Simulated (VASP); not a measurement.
# C (P6_3/mmc) in VASP: further runs

Aim: see how the results for C move with the level of theory and the settings. Levels: LDA, PBE, r2SCAN. Tasks: single point.

All numbers are computed with VASP 6.6.1; they aren't measurements. Logs are shortened: lines on timing, memory, paths and dates and some standing lists are left out, and cuts for length are marked.

### 1 The cell of the first run

The structure is hexagonal, space group P6_3/mmc (No. 194). Conventional cell: a = 2.503 Å, b = 2.503 Å, c = 4.169 Å, α = 90.00°, β = 90.00°, γ = 120.00°. C (site symmetry 3m) has 4 C at 1.54 to 1.56 Å within 2.0 Å.

### 2 Single point, LDA

Input file INCAR:

```
PREC = Accurate ; ENCUT = 600
EDIFF = 1E-6 ; ISMEAR = 0
SIGMA = 0.01 ; LREAL = False
LASPH = True ; NELM = 120
ALGO = Normal ; ISIF = 2
LWAVE = False ; LCHARG = True
LELF = True ; LVHAR = True
NBANDS = 16 ; GGA_COMPAT = False
```

Input file KPOINTS:

```
regular mesh
0
Gamma
  6 6 2
```

Input file POSCAR:

```
C
1.0
    2.5031953710      0.0000000000      0.0000000000
   -1.2515976855      2.1678307819      0.0000000000
    0.0000000000      0.0000000000      4.1688692747
C
4
Direct
    0.3333333333      0.6666666667      0.0002313176
    0.6666666667      0.3333333333      0.5002313176
    0.3333333333      0.6666666667      0.3747686824
    0.6666666667      0.3333333333      0.8747686824
```

Potentials or basis: VASP PAW LDA potentials, release 64 (C).

Command:

```console
$ cat potpaw_LDA.64/C/POTCAR > POTCAR
$ mpirun -np 1 vasp_std > vasp.out
```

OUTCAR:

```text
PREC = Accurate
   ENCUT = 600
   EDIFF = 1E-6
   ISMEAR = 0
   LREAL = False
   LASPH = True
   NELM = 120
   ISIF = 2

 ion  position               nearest neighbor table
   1  0.333  0.667  0.000-   4 1.54   4 1.54   4 1.54   3 1.56
   2  0.667  0.333  0.500-   3 1.54   3 1.54   3 1.54   4 1.56
   3  0.333  0.667  0.375-   2 1.54   2 1.54   2 1.54   1 1.56
   4  0.667  0.333  0.875-   1 1.54   1 1.54   1 1.54   2 1.56

  LATTYP: Found a hexagonal cell.
 ALAT       =     2.5031953710
 C/A-ratio  =     1.6654190572

  Lattice vectors:

 A1 = (   2.5031953710,   0.0000000000,   0.0000000000)
 A2 = (  -1.2515976855,   2.1678307819,   0.0000000000)
 A3 = (   0.0000000000,   0.0000000000,   4.1688692747)

Analysis of symmetry for initial positions (statically):
=====================================================================
 Subroutine PRICEL returns:
 Original cell was already a primitive cell.

 Routine SETGRP: Setting up the symmetry group for a
 hexagonal supercell.

 Subroutine GETGRP returns: Found 24 space group operations
 (whereof  6 operations were pure point group operations)
 out of a pool of 24 trial point group operations.

The static configuration has the point symmetry C_3v.
 The point group associated with its full space group is D_6h.

Analysis of symmetry for dynamics (positions and initial velocities):
=====================================================================
 Subroutine PRICEL returns:
 Original cell was already a primitive cell.

 Routine SETGRP: Setting up the symmetry group for a
 hexagonal supercell.

 Subroutine GETGRP returns: Found 24 space group operations
 (whereof  6 operations were pure point group operations)
 out of a pool of 24 trial point group operations.

The dynamic configuration has the point symmetry C_3v.
 The point group associated with its full space group is D_6h.

 Subroutine INISYM returns: Found 24 space group operations
 (whereof  6 operations are pure point group operations),
 and found     1 'primitive' translations

----------------------------------------------------------------------------------------

                                     Primitive cell

  volume of cell :      22.6224

  direct lattice vectors                    reciprocal lattice vectors
     2.503195371  0.000000000  0.000000000     0.399489393  0.230645309  0.000000000
    -1.251597685  2.167830782  0.000000000     0.000000000  0.461290617  0.000000000
     0.000000000  0.000000000  4.168869275     0.000000000  0.000000000  0.239873197

  length of vectors
     2.503195371  2.503195371  4.168869275     0.461290617  0.461290617  0.239873197

  position of ions in fractional coordinates (direct lattice)
     0.333333333  0.666666667  0.000231318
     0.666666667  0.333333333  0.500231318
     0.333333333  0.666666667  0.374768682
     0.666666667  0.333333333  0.874768682

  ion indices of the primitive-cell ions
   primitive index   ion index
                 1           1
                 2           2
                 3           3
                 4           4

----------------------------------------------------------------------------------------

 KPOINTS: regular mesh

Automatic generation of k-mesh.
 Grid dimensions read from file:
 generate k-points for:    6    6    2

 Generating k-lattice:

  Cartesian coordinates                     Fractional coordinates (reciprocal lattice)
     0.066581566  0.038440885  0.000000000     0.166666667  0.000000000  0.000000000
     0.000000000  0.076881770  0.000000000     0.000000000  0.166666667  0.000000000
     0.000000000  0.000000000  0.119936598     0.000000000  0.000000000  0.500000000

  Length of vectors
     0.076881770  0.076881770  0.119936598

  Shift w.r.t. Gamma in fractional coordinates (k-lattice)
     0.000000000  0.000000000  0.000000000

 Subroutine IBZKPT returns following result:
 ===========================================

 Found     14 irreducible k-points:

 Following reciprocal coordinates:
            Coordinates               Weight
  0.000000  0.000000  0.000000      1.000000
  0.166667 -0.000000  0.000000      6.000000
  0.333333 -0.000000  0.000000      6.000000
  0.500000 -0.000000  0.000000      3.000000
  0.166667  0.166667  0.000000      6.000000
  0.333333  0.166667  0.000000     12.000000
  0.333333  0.333333  0.000000      2.000000
  0.000000  0.000000  0.500000      1.000000
  0.166667 -0.000000  0.500000      6.000000
  0.333333 -0.000000  0.500000      6.000000
  0.500000 -0.000000  0.500000      3.000000
  0.166667  0.166667  0.500000      6.000000
  0.333333  0.166667  0.500000     12.000000
  0.333333  0.333333  0.500000      2.000000
   k-points           NKPTS =     14   k-points in BZ     NKDIM =     14   number of bands    NBANDS=     16
   number of dos      NEDOS =    301   number of ions     NIONS =      4
   total plane-waves  NPLWV =  14400
   dimension x,y,z NGX =    20 NGY =   20 NGZ =   36
   dimension x,y,z NGXF=    40 NGYF=   40 NGZF=   72
   ions per type =               4
   NGX,Y,Z   is equivalent  to a cutoff of  13.28, 13.28, 14.36 a.u.
   NGXF,Y,Z  is equivalent  to a cutoff of  26.57, 26.57, 28.71 a.u.
 SYSTEM =  unknown system
   PREC   = accura    normal or accurate (medium, high low for compatibility)
   ISTART =      0    job   : 0-new  1-cont  2-samecut
   ICHARG =      2    charge: 1-file 2-atom 10-const
   ISPIN  =      1    spin polarized calculation?
   LNONCOLLINEAR =      F non collinear calculations
   LSORBIT =      F    spin-orbit coupling
   LASPH  =      T    aspherical Exc in radial PAW
   ENCUT  =  600.0 eV  44.10 Ry    6.64 a.u.   5.00  5.00  8.33*2*pi/ulx,y,z
   NELM   =    120;   NELMIN=  2; NELMDL= -5     # of ELM steps
   EDIFF  = 0.1E-05   stopping-criterion for ELM
   LREAL  =      F    real-space projection
   EDIFFG = 0.1E-04   stopping-criterion for IOM
   NSW    =      0    number of steps for IOM
   IBRION =     -1    ionic relax: 0-MD 1-quasi-New 2-CG
   NFREE  =      0    steps in history (QN), initial steepest desc. (CG)
   ISIF   =      2    stress and relaxation
   ISYM   =      2    0-nonsym 1-usesym 2-fastsym
   POTIM  = 0.5000    time-step for ionic-motion
   TEBEG  =    0.0;   TEEND  =   0.0 temperature during run
   PSTRESS=    0.0 pullay stress
   NELECT =      16.0000    total number of electrons
   NUPDOWN=      -1.0000    fix difference up-down
   EMIN   =  10.00;   EMAX   =-10.00  energy-range for DOS
   EFERMI =   0.00;   METHOD = LEGACY
   ISMEAR =     0;   SIGMA  =   0.01  broadening in eV -4-tet -1-fermi 0-gaus
   EFERMI_NEDOS =   21; number of points for ismear=-14 and -15
   IALGO  =     38    algorithm
   IMIX   =      4    mixing-type and parameters
     AMIX     =   0.40;   BMIX     =  1.00
     AMIX_MAG =   1.60;   BMIX_MAG =  1.00
  volume/ion in A,a.u.               =       5.66        38.17
  Fermi-wavevector in a.u.,A,eV,Ry     =   1.458597  2.756349 28.946471  2.127506
  Thomas-Fermi vector in A             =   2.575263
   LORBIT       =      0    0 simple, 1 ext, 2 COOP (PROOUT), +10 PAW based schemes
   GGA     = CA    functional components
   LHFCALC =     F    Hartree Fock is set to
   AEXX    =    0.0000 exact exchange contribution
   IVDW    =     0    specifies the selected vdW correction
   LEPSILON=     F    determine dielectric tensor
   LRPA    =     F    only Hartree local field effects (RPA)
 non-spin polarized calculation
 Gauss-broadening in eV      SIGMA  =   0.01
  energy-cutoff  :      600.00
  volume of cell :       22.62
 maximum number of plane-waves:       768
 NGX is ok and might be reduce to    20
   NGX =  9   NGY =  9   NGZ = 17

 number of electron      16.0000002 magnetization

 Free energy of the ion-electron system (eV)
  ---------------------------------------------------
  ext. energy  EPLUGINS =         0.00000000
  ---------------------------------------------------
  free energy    TOTEN  =       -40.37270057 eV

  energy without entropy =      -40.37270057  energy(sigma->0) =      -40.37270057

 E-fermi :  10.1683     XC(G=0): -13.5067

 val. band max:       10.0562219614   @ k =   0.0000   0.0000   0.0000
 cond. band min:      13.1576799311   @ k =   0.3333   0.3333   0.0000
 fundamental gap:      3.1014579697
 Fermi energy:        10.1682534867

 k-point     1 :       0.0000    0.0000    0.0000
  band No.  band energies     occupation
      1     -11.6114      2.00000
      2      -5.9666      2.00000
      3      -3.6546      2.00000
      4       6.9835      2.00000
      5       6.9835      2.00000
      6       9.5719      2.00000
[... 8 lines left out ...]
     15      24.4932      0.00000
     16      27.5452      0.00000

 k-point     2 :       0.1667   -0.0000    0.0000
  band No.  band energies     occupation
      1     -10.9217      2.00000
      2      -5.3499      2.00000
      3      -3.0115      2.00000
      4       4.1433      2.00000
      5       5.8141      2.00000
      6       7.6547      2.00000
[... 8 lines left out ...]
     15      25.0706      0.00000
     16      25.2122      0.00000

 k-point     3 :       0.3333   -0.0000    0.0000
  band No.  band energies     occupation
      1      -8.8926      2.00000
      2      -3.5293      2.00000
      3      -1.6553      2.00000
      4      -0.2462      2.00000
      5       3.4724      2.00000
      6       4.2120      2.00000
[... 8 lines left out ...]
     15      24.8617      0.00000
     16      26.2567      0.00000

 k-point     4 :       0.5000   -0.0000    0.0000
  band No.  band energies     occupation
      1      -6.2966      2.00000
      2      -4.6081      2.00000
      3      -1.0899      2.00000
      4       0.1113      2.00000
      5       0.7963      2.00000
      6       3.5910      2.00000
[... 8 lines left out ...]
     15      26.4715      0.00000
     16      28.3574      0.00000

 k-point     5 :       0.1667    0.1667    0.0000
  band No.  band energies     occupation
      1      -9.5602      2.00000
      2      -4.1304      2.00000
      3      -1.8557      2.00000
      4       1.4451      2.00000
      5       3.2065      2.00000
      6       5.2113      2.00000
[... 8 lines left out ...]
     15      24.6287      0.00000
     16      25.3644      0.00000

 k-point     6 :       0.3333    0.1667    0.0000
  band No.  band energies     occupation
      1      -6.9698      2.00000
      2      -2.9380      2.00000
      3      -1.7914      2.00000
      4       0.5429      2.00000
      5       1.6189      2.00000
      6       1.7645      2.00000
[... 8 lines left out ...]
     15      25.7123      0.00000
     16      26.3143      0.00000

 k-point     7 :       0.3333    0.3333    0.0000
  band No.  band energies     occupation
      1      -4.4147      2.00000
      2      -4.4147      2.00000
      3      -1.1484      2.00000
      4       0.5229      2.00000
      5       0.5229      2.00000
      6       2.8313      2.00000
[... 8 lines left out ...]
     15      25.6202      0.00000
     16      25.6202      0.00000

 k-point     8 :       0.0000    0.0000    0.5000
  band No.  band energies     occupation
      1      -9.9368      2.00000
      2      -9.9368      2.00000
      3       3.0507      2.00000
      4       3.0507      2.00000
      5       8.2146      2.00000
      6       8.2146      2.00000
[... 8 lines left out ...]
     15      25.5934      0.00000
     16      25.5934      0.00000

 k-point     9 :       0.1667   -0.0000    0.5000
  band No.  band energies     occupation
      1      -9.2584      2.00000
      2      -9.2584      2.00000
      3       3.3573      2.00000
      4       3.3573      2.00000
      5       5.5927      2.00000
      6       5.5927      2.00000
[... 8 lines left out ...]
     15      24.8583      0.00000
     16      24.8583      0.00000

 k-point    10 :       0.3333   -0.0000    0.5000
  band No.  band energies     occupation
      1      -7.2687      2.00000
      2      -7.2687      2.00000
      3       0.5717      2.00000
      4       0.5717      2.00000
      5       4.6772      2.00000
      6       4.6772      2.00000
[... 8 lines left out ...]
     15      25.3014      0.00000
     16      25.3014      0.00000

 k-point    11 :       0.5000   -0.0000    0.5000
  band No.  band energies     occupation
      1      -4.7911      2.00000
      2      -4.7911      2.00000
      3      -2.9086      2.00000
      4      -2.9086      2.00000
      5       4.9558      2.00000
      6       4.9558      2.00000
[... 8 lines left out ...]
     15      25.8678      0.00000
     16      25.8678      0.00000

 k-point    12 :       0.1667    0.1667    0.5000
  band No.  band energies     occupation
      1      -7.9216      2.00000
      2      -7.9216      2.00000
      3       2.3685      2.00000
      4       2.3685      2.00000
      5       4.2972      2.00000
      6       4.2972      2.00000
[... 8 lines left out ...]
     15      24.0074      0.00000
     16      24.0074      0.00000

 k-point    13 :       0.3333    0.1667    0.5000
  band No.  band energies     occupation
      1      -5.4009      2.00000
      2      -5.4009      2.00000
      3      -1.2869      2.00000
      4      -1.2869      2.00000
      5       2.8663      2.00000
      6       2.8663      2.00000
[... 8 lines left out ...]
     15      25.0918      0.00000
     16      25.0918      0.00000

 k-point    14 :       0.3333    0.3333    0.5000
  band No.  band energies     occupation
      1      -3.3279      2.00000
      2      -3.3279      2.00000
      3      -2.3497      2.00000
      4      -2.3497      2.00000
      5       0.4569      2.00000
      6       0.4569      2.00000
[... 8 lines left out ...]
     15      25.3874      0.00000
     16      25.3874      0.00000

------------------------ aborting loop because EDIFF is reached ----------------------------------------

  FORCE on cell =-STRESS in cart. coord.  units (eV):
  Direction    XX          YY          ZZ          XY          YZ          ZX
  --------------------------------------------------------------------------------------
  -------------------------------------------------------------------------------------
  Total       -1.3317408     -1.3317408     -1.3512615      0.0000000      0.0000000      0.0000000
  in kB      -94.3174160    -94.3174160    -95.6999215      0.0000000      0.0000000      0.0000000
  external PRESSURE =     -94.7782512 kB  Pullay stress =       0.0000000 kB

 VOLUME and BASIS-vectors are now :
 -----------------------------------------------------------------------------
  energy-cutoff  :      600.00
  volume of cell :       22.62
      direct lattice vectors                 reciprocal lattice vectors
     2.503195371  0.000000000  0.000000000     0.399489393  0.230645309  0.000000000
    -1.251597685  2.167830782  0.000000000     0.000000000  0.461290617  0.000000000
     0.000000000  0.000000000  4.168869275     0.000000000  0.000000000  0.239873197

 POSITION                                       TOTAL-FORCE (eV/Angst)
 -----------------------------------------------------------------------------------
     -0.00000      1.44522      0.00096        -0.000000     -0.000000     -0.082177
      1.25160      0.72261      2.08540         0.000000     -0.000000     -0.082177
     -0.00000      1.44522      1.56236        -0.000000     -0.000000      0.082177
      1.25160      0.72261      3.64680         0.000000      0.000000      0.082177
 -----------------------------------------------------------------------------------
    total drift:                               -0.000000      0.000000      0.000000

  FREE ENERGIE OF THE ION-ELECTRON SYSTEM (eV)
  ---------------------------------------------------
  free  energy   TOTEN  =       -40.3727005686 eV

  energy  without entropy=      -40.3727005686  energy(sigma->0) =      -40.37270057
```

Run time: 8 s. Hardware: 1 thread of AMD EPYC 7R43 (Zen 3), shared host; peak memory 0.09 GiB.

What came out:

```
Free energy            : -40.3727 eV
Pressure               : -9.5 GPa
Largest force          : 0.082 eV/Å
Band gap on the k mesh : 3.10 eV (least direct gap 4.94 eV)
```

Forces on the atoms (eV/Å):
```
C    0.000  0.000 -0.082
C    0.000  0.000 -0.082
C    0.000  0.000  0.082
C    0.000  0.000  0.082
```

Stress tensor (GPa, compression positive):
```
-9.43  0.00  0.00
 0.00 -9.43  0.00
 0.00  0.00 -9.57
```

Caveat: the k points lie up to 0.75 Å⁻¹ apart.

### 3 Single point, LDA

Input file INCAR:

```
SYSTEM = C
PREC = Accurate
ENCUT = 600
EDIFF = 1E-6
ISMEAR = 0
SIGMA = 0.01
LREAL = .False.
LASPH = .True.
NELM = 120
ALGO = Normal
ISIF = 2
LWAVE = .False.
LCHARG = .False.
GGA = CA
NBANDS = 16
GGA_COMPAT = .False.
```

Input file KPOINTS:

```
regular mesh
0
Gamma
  6 6 2
  0 0 0
```

POSCAR is that of step 2.

Potentials or basis: VASP PAW LDA potentials, release 64 (C).

Command:

```console
$ cat potpaw_LDA.64/C/POTCAR > POTCAR
$ mpirun -np 1 vasp_std > vasp.out
```

It took 7 s on 1 thread of AMD EPYC 7R43 (Zen 3), shared host; peak memory 0.09 GiB.

It converged, with:

```
Free energy            : -40.3727 eV
Pressure               : -9.5 GPa
Largest force          : 0.082 eV/Å
Band gap on the k mesh : 3.10 eV (least direct gap 4.94 eV)
```

Forces on the atoms (eV/Å):
```
C    0.000  0.000 -0.082
C    0.000  0.000 -0.082
C    0.000  0.000  0.082
C    0.000  0.000  0.082
```

Stress tensor (GPa, compression positive):
```
-9.43  0.00  0.00
 0.00 -9.43  0.00
 0.00  0.00 -9.57
```

Levels at points of the mesh, in eV from the valence-band top:
| k point | band 4 | band 5 | band 6 | band 7 | band 8 | band 9 | band 10 | band 11 | band 12 | band 13 |
| --- | --- | --- | --- | --- | --- | --- | --- | --- | --- | --- |
| (0.00, 0.00, 0.00) | -3.07 | -3.07 | -0.48 | 0.00 | 0.00 | 4.94 | 4.94 | 5.28 | 8.34 | 9.48 |
| (0.50, 0.00, 0.00) | -9.94 | -9.26 | -6.47 | -5.99 | -3.14 | 4.47 | 7.90 | 8.24 | 8.34 | 11.11 |
| (0.00, 0.00, 0.50) | -7.01 | -1.84 | -1.84 | -1.84 | -1.84 | 7.21 | 7.21 | 7.21 | 7.21 | 7.70 |
| (0.50, 0.00, 0.50) | -12.96 | -5.10 | -5.10 | -4.81 | -4.81 | 5.86 | 5.86 | 6.51 | 6.51 | 12.41 |

Caveat: the k points lie up to 0.75 Å⁻¹ apart.

### 4 Single point, PBE

Input file INCAR:

```
SYSTEM = C
  PREC = Accurate
  ENCUT = 600
  EDIFF = 1E-6
  ISMEAR = 0
  SIGMA = 0.01
  LREAL = .False.
  LASPH = .True.
  NELM = 120
  ALGO = Normal
  ISIF = 2
  LWAVE = .False.
  LCHARG = .False.
  GGA = PE
  NBANDS = 16
  GGA_COMPAT = .False.
```

Input file KPOINTS:

```
Automatic mesh
0
Gamma
  6 6 4
  0 0 0
```

POSCAR is that of step 3.

Potentials or basis: VASP PAW PBE potentials, release 64 (C).

Command:

```console
$ cat potpaw_PBE.64/C/POTCAR > POTCAR
$ mpirun -np 1 vasp_std > vasp.out
```

Wall time 9.4 s (1 thread of AMD EPYC 7R43 (Zen 3), shared host); peak memory 0.1 GiB.

It converged, with:

| Item | Value |
| --- | --- |
| Free energy | -36.2673 eV |
| Pressure | 4.2 GPa |
| Largest force | 0.006 eV/Å |
| Band gap on the k mesh | 3.31 eV (least direct gap 4.99 eV) |

Forces on the atoms (eV/Å):
```
C    0.000  0.000  0.006
C    0.000  0.000  0.006
C    0.000  0.000 -0.006
C    0.000  0.000 -0.006
```

Stress tensor (GPa, compression positive):
```
4.59 0.00 0.00
0.00 4.59 0.00
0.00 0.00 3.50
```

Levels at points of the mesh, in eV from the valence-band top:
| k point | band 4 | band 5 | band 6 | band 7 | band 8 | band 9 | band 10 | band 11 | band 12 | band 13 |
| --- | --- | --- | --- | --- | --- | --- | --- | --- | --- | --- |
| (0.00, 0.00, 0.00) | -3.08 | -3.08 | -0.48 | 0.00 | 0.00 | 4.99 | 4.99 | 5.34 | 8.18 | 9.55 |
| (0.50, 0.00, 0.00) | -10.04 | -9.28 | -6.47 | -5.96 | -3.15 | 4.51 | 8.10 | 8.32 | 8.40 | 10.98 |
| (0.00, 0.00, 0.50) | -7.06 | -1.85 | -1.85 | -1.85 | -1.85 | 7.27 | 7.27 | 7.27 | 7.27 | 7.69 |
| (0.50, 0.00, 0.50) | -13.02 | -5.11 | -5.11 | -4.83 | -4.83 | 5.91 | 5.91 | 6.52 | 6.52 | 12.52 |

Caveat: the k points lie up to 0.48 Å⁻¹ apart. A k mesh can miss the band edges.

(Continued in part 2 of 2.)
